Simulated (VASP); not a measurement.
# Ir (P6_3/mmc) in VASP: notebook, part 2 of 2

VASP 6.6.1. Earlier steps stand in the parts before.

### Step 4. Single point, LDA

This run uses another cell than the first one, of 11.82 Å³/atom.

Input file INCAR:

```
PREC = Accurate ; ENCUT = 520
EDIFF = 1E-7 ; ISMEAR = 0
SIGMA = 0.15 ; LREAL = False
LASPH = True ; NELM = 60
ALGO = Fast ; ISIF = 2
LWAVE = False ; LCHARG = False
GGA = CA ; NBANDS = 16
```

Input file KPOINTS:

```
Automatic mesh
0
Gamma
  18 18 10
```

Input file POSCAR:

```
Ir
1.0
    2.5159000000      0.0000000000      0.0000000000
   -1.2579500000      2.1788333134      0.0000000000
    0.0000000000      0.0000000000      4.3131000000
Ir
2
Direct
    0.6666666667      0.3333333333      0.7500000000
    0.3333333333      0.6666666667      0.2500000000
```

Potentials or basis: VASP PAW LDA potentials, release 64 (Ir).

On the command line:

```bash
$ cat potpaw_LDA.64/Ir/POTCAR > POTCAR
$ mpirun -np 1 vasp_std > vasp.out
```

OUTCAR:

```text
PREC = Accurate
   ENCUT = 520
   EDIFF = 1E-7
   ISMEAR = 0
   LREAL = False
   LASPH = True
   NELM = 60
   ISIF = 2
   GGA = CA

 ion  position               nearest neighbor table
   1  0.667  0.333  0.750-   2 2.60   2 2.60   2 2.60   2 2.60   2 2.60   2 2.60
   2  0.333  0.667  0.250-   1 2.60   1 2.60   1 2.60   1 2.60   1 2.60   1 2.60

  LATTYP: Found a hexagonal cell.
 ALAT       =     2.5159000000
 C/A-ratio  =     1.7143368178

  Lattice vectors:

 A1 = (   2.5159000000,   0.0000000000,   0.0000000000)
 A2 = (  -1.2579500000,   2.1788333134,   0.0000000000)
 A3 = (   0.0000000000,   0.0000000000,   4.3131000000)

Analysis of symmetry for initial positions (statically):
=====================================================================
 Subroutine PRICEL returns:
 Original cell was already a primitive cell.

 Routine SETGRP: Setting up the symmetry group for a
 hexagonal supercell.

 Subroutine GETGRP returns: Found 24 space group operations
 (whereof 12 operations were pure point group operations)
 out of a pool of 24 trial point group operations.

The static configuration has the point symmetry D_3d.
 The point group associated with its full space group is D_6h.

Analysis of symmetry for dynamics (positions and initial velocities):
=====================================================================
 Subroutine PRICEL returns:
 Original cell was already a primitive cell.

 Routine SETGRP: Setting up the symmetry group for a
 hexagonal supercell.

 Subroutine GETGRP returns: Found 24 space group operations
 (whereof 12 operations were pure point group operations)
 out of a pool of 24 trial point group operations.

The dynamic configuration has the point symmetry D_3d.
 The point group associated with its full space group is D_6h.

 Subroutine INISYM returns: Found 24 space group operations
 (whereof 12 operations are pure point group operations),
 and found     1 'primitive' translations

----------------------------------------------------------------------------------------

                                     Primitive cell

  volume of cell :      23.6432

  direct lattice vectors                    reciprocal lattice vectors
     2.515900000  0.000000000  0.000000000     0.397472078  0.229480611  0.000000000
    -1.257950000  2.178833313  0.000000000     0.000000000  0.458961222  0.000000000
     0.000000000  0.000000000  4.313100000     0.000000000  0.000000000  0.231851800

  length of vectors
     2.515900000  2.515900000  4.313100000     0.458961222  0.458961222  0.231851800

  position of ions in fractional coordinates (direct lattice)
     0.666666667  0.333333333  0.750000000
     0.333333333  0.666666667  0.250000000

  ion indices of the primitive-cell ions
   primitive index   ion index
                 1           1
                 2           2

----------------------------------------------------------------------------------------

 KPOINTS: Automatic mesh

Automatic generation of k-mesh.
 Grid dimensions read from file:
 generate k-points for:   18   18   10

 Generating k-lattice:

  Cartesian coordinates                     Fractional coordinates (reciprocal lattice)
     0.022081782  0.012748923  0.000000000     0.055555556  0.000000000  0.000000000
     0.000000000  0.025497846  0.000000000     0.000000000  0.055555556  0.000000000
     0.000000000  0.000000000  0.023185180     0.000000000  0.000000000  0.100000000

  Length of vectors
     0.025497846  0.025497846  0.023185180

  Shift w.r.t. Gamma in fractional coordinates (k-lattice)
     0.000000000  0.000000000  0.000000000

 Subroutine IBZKPT returns following result:
 ===========================================

 Found    222 irreducible k-points:

 Following reciprocal coordinates:
            Coordinates               Weight
  0.000000  0.000000  0.000000      1.000000
  0.055556  0.000000  0.000000      6.000000
  0.111111  0.000000  0.000000      6.000000
  0.166667  0.000000  0.000000      6.000000
  0.222222 -0.000000  0.000000      6.000000
  0.277778  0.000000  0.000000      6.000000
[... 16 lines left out ...]
  0.333333  0.111111  0.000000     12.000000
  0.388889  0.111111  0.000000     12.000000
 [... further k-points ...]
   k-points           NKPTS =    222   k-points in BZ     NKDIM =    222   number of bands    NBANDS=     16
   number of dos      NEDOS =    301   number of ions     NIONS =      2
   total plane-waves  NPLWV =  12800
   dimension x,y,z NGX =    20 NGY =   20 NGZ =   32
   dimension x,y,z NGXF=    40 NGYF=   40 NGZF=   64
   ions per type =               2
   NGX,Y,Z   is equivalent  to a cutoff of  13.22, 13.22, 12.33 a.u.
   NGXF,Y,Z  is equivalent  to a cutoff of  26.43, 26.43, 24.67 a.u.
 SYSTEM =  unknown system
   PREC   = accura    normal or accurate (medium, high low for compatibility)
   ISTART =      0    job   : 0-new  1-cont  2-samecut
   ICHARG =      2    charge: 1-file 2-atom 10-const
   ISPIN  =      1    spin polarized calculation?
   LNONCOLLINEAR =      F non collinear calculations
   LSORBIT =      F    spin-orbit coupling
   LASPH  =      T    aspherical Exc in radial PAW
   ENCUT  =  520.0 eV  38.22 Ry    6.18 a.u.   4.68  4.68  8.02*2*pi/ulx,y,z
   NELM   =     60;   NELMIN=  2; NELMDL= -5     # of ELM steps
   EDIFF  = 0.1E-06   stopping-criterion for ELM
   LREAL  =      F    real-space projection
   EDIFFG = 0.1E-05   stopping-criterion for IOM
   NSW    =      0    number of steps for IOM
   IBRION =     -1    ionic relax: 0-MD 1-quasi-New 2-CG
   NFREE  =      0    steps in history (QN), initial steepest desc. (CG)
   ISIF   =      2    stress and relaxation
   ISYM   =      2    0-nonsym 1-usesym 2-fastsym
   POTIM  = 0.5000    time-step for ionic-motion
   TEBEG  =    0.0;   TEEND  =   0.0 temperature during run
   PSTRESS=    0.0 pullay stress
   NELECT =      18.0000    total number of electrons
   NUPDOWN=      -1.0000    fix difference up-down
   EMIN   =  10.00;   EMAX   =-10.00  energy-range for DOS
   EFERMI =   0.00;   METHOD = LEGACY
   ISMEAR =     0;   SIGMA  =   0.15  broadening in eV -4-tet -1-fermi 0-gaus
   EFERMI_NEDOS =   21; number of points for ismear=-14 and -15
   IALGO  =     68    algorithm
   IMIX   =      4    mixing-type and parameters
     AMIX     =   0.40;   BMIX     =  1.00
     AMIX_MAG =   1.60;   BMIX_MAG =  1.00
  volume/ion in A,a.u.               =      11.82        79.78
  Fermi-wavevector in a.u.,A,eV,Ry     =   1.494847  2.824851 30.403131  2.234567
  Thomas-Fermi vector in A             =   2.607067
   LORBIT       =      0    0 simple, 1 ext, 2 COOP (PROOUT), +10 PAW based schemes
   GGA     = CA    functional components
   LHFCALC =     F    Hartree Fock is set to
   AEXX    =    0.0000 exact exchange contribution
   IVDW    =     0    specifies the selected vdW correction
   LEPSILON=     F    determine dielectric tensor
   LRPA    =     F    only Hartree local field effects (RPA)
 non-spin polarized calculation
 RMM-DIIS sequential band-by-band and
 Gauss-broadening in eV      SIGMA  =   0.15
  energy-cutoff  :      520.00
  volume of cell :       23.64
 maximum number of plane-waves:       653
 NGX is ok and might be reduce to    20

 number of electron      17.9999999 magnetization

 Free energy of the ion-electron system (eV)
  ---------------------------------------------------
  ext. energy  EPLUGINS =         0.00000000
  ---------------------------------------------------
  free energy    TOTEN  =       -19.22090496 eV

  energy without entropy =      -19.20153680  energy(sigma->0) =      -19.21122088

 E-fermi :  13.8445     XC(G=0): -15.1914

 val. band max:       13.8403541216   @ k =   0.3889   0.0000   0.2000
 cond. band min:      13.8473165288   @ k =   0.3889   0.1667   0.2000
 fundamental gap:      0.0069624072
 Fermi energy:        13.8445057765

 k-point     1 :       0.0000    0.0000    0.0000
  band No.  band energies     occupation
      1       0.6470      2.00000
      2       3.4723      2.00000
      3       7.9884      2.00000
      4       8.8364      2.00000
      5       8.8364      2.00000
      6       9.5625      2.00000
[... 8 lines left out ...]
     15      29.3186      0.00000
     16      31.3458      0.00000
[... 419 lines left out ...]
 k-point    24 :       0.3889    0.1111    0.0000
  band No.  band energies     occupation
      1       4.5251      2.00000
      2       4.9575      2.00000
      3       4.9976      2.00000
      4       8.5799      2.00000
      5       9.0334      2.00000
      6       9.0482      2.00000
[... 8 lines left out ...]
     15      25.6680      0.00000
     16      28.2136      0.00000

 [... further k-points ...]
[... 5 lines left out ...]
  --------------------------------------------------------------------------------------
  -------------------------------------------------------------------------------------
  Total       17.5018776     17.5018776     11.1750565     -0.0000000      0.0000000      0.0000000
  in kB     1186.0099051   1186.0099052    757.2746169     -0.0000000      0.0000000      0.0000000
  external PRESSURE =    1043.0981424 kB  Pullay stress =       0.0000000 kB

 VOLUME and BASIS-vectors are now :
 -----------------------------------------------------------------------------
  energy-cutoff  :      520.00
  volume of cell :       23.64
      direct lattice vectors                 reciprocal lattice vectors
     2.515900000  0.000000000  0.000000000     0.397472078  0.229480611  0.000000000
    -1.257950000  2.178833313  0.000000000     0.000000000  0.458961222  0.000000000
     0.000000000  0.000000000  4.313100000     0.000000000  0.000000000  0.231851800

 POSITION                                       TOTAL-FORCE (eV/Angst)
 -----------------------------------------------------------------------------------
      1.25795      0.72628      3.23483         0.000000      0.000000      0.000000
     -0.00000      1.45256      1.07828        -0.000000     -0.000000      0.000000
 -----------------------------------------------------------------------------------
    total drift:                                0.000000     -0.000000     -0.000000

  FREE ENERGIE OF THE ION-ELECTRON SYSTEM (eV)
  ---------------------------------------------------
  free  energy   TOTEN  =       -19.2209049612 eV

  energy  without entropy=      -19.2015367973  energy(sigma->0) =      -19.21122088
```

Run time: 88 s. Hardware: 1 thread of Intel Xeon 8481C, shared host; peak memory 0.19 GiB.

What came out:

- Free energy: -19.2209 eV
- Pressure: 104.3 GPa
- Band gap on the k mesh: zero (bands 9 and 10 overlap by 4.96 eV)

Stress tensor (GPa, compression positive):
```
118.60   0.00   0.00
  0.00 118.60   0.00
  0.00   0.00  75.73
```

Levels at points of the mesh, in eV from the Fermi level:
| k point | band 7 | band 8 | band 9 | band 10 | band 11 | band 12 |
| --- | --- | --- | --- | --- | --- | --- |
| (0.00, 0.00, 0.00) | -4.28 | -2.45 | -2.45 | -1.74 | 0.52 | 0.52 |
| (0.50, 0.00, 0.00) | -3.95 | 1.16 | 1.62 | 2.05 | 4.04 | 5.78 |
| (0.00, 0.00, 0.50) | -5.02 | -5.02 | -0.44 | -0.44 | -0.44 | -0.44 |
| (0.50, 0.00, 0.50) | -1.21 | -1.21 | 1.86 | 1.86 | 2.56 | 2.56 |

Caveat: the stress differs along the axes, from 76 to 119 GPa; spin-orbit coupling is left out, which moves the levels of the heavy elements.

### Step 5. The runs side by side

| cell | gap on the mesh (eV) | pressure (GPa) |
| --- | --- | --- |
| a = 2.624, b = 2.624, c = 4.035 Å, angles 90.0, 90.0, 120.0°, 2 atoms | none | 90.7 |
| a = 2.579, b = 2.579, c = 4.167 Å, angles 90.0, 90.0, 120.0°, 2 atoms | none | 90.1 |
| a = 2.516, b = 2.516, c = 4.313 Å, angles 90.0, 90.0, 120.0°, 2 atoms | none | 104.3 |

Alike in all rows: task single point; level LDA; potentials or basis VASP PAW LDA potentials, release 64 (Ir); no spin polarisation; k mesh 18 × 18 × 10; cutoff (eV) 520; smearing gaussian 0.15 eV.

Caveats: spin-orbit coupling is left out, which moves the levels of the heavy elements; the stress differs along the axes, from 77 to 118 GPa (at least some runs); the cell stands under pressure (at least some runs); the stress differs along the axes, from 76 to 119 GPa (at least some runs).

Total energies depend on the potentials used, so only differences within one code and one set of settings carry meaning.
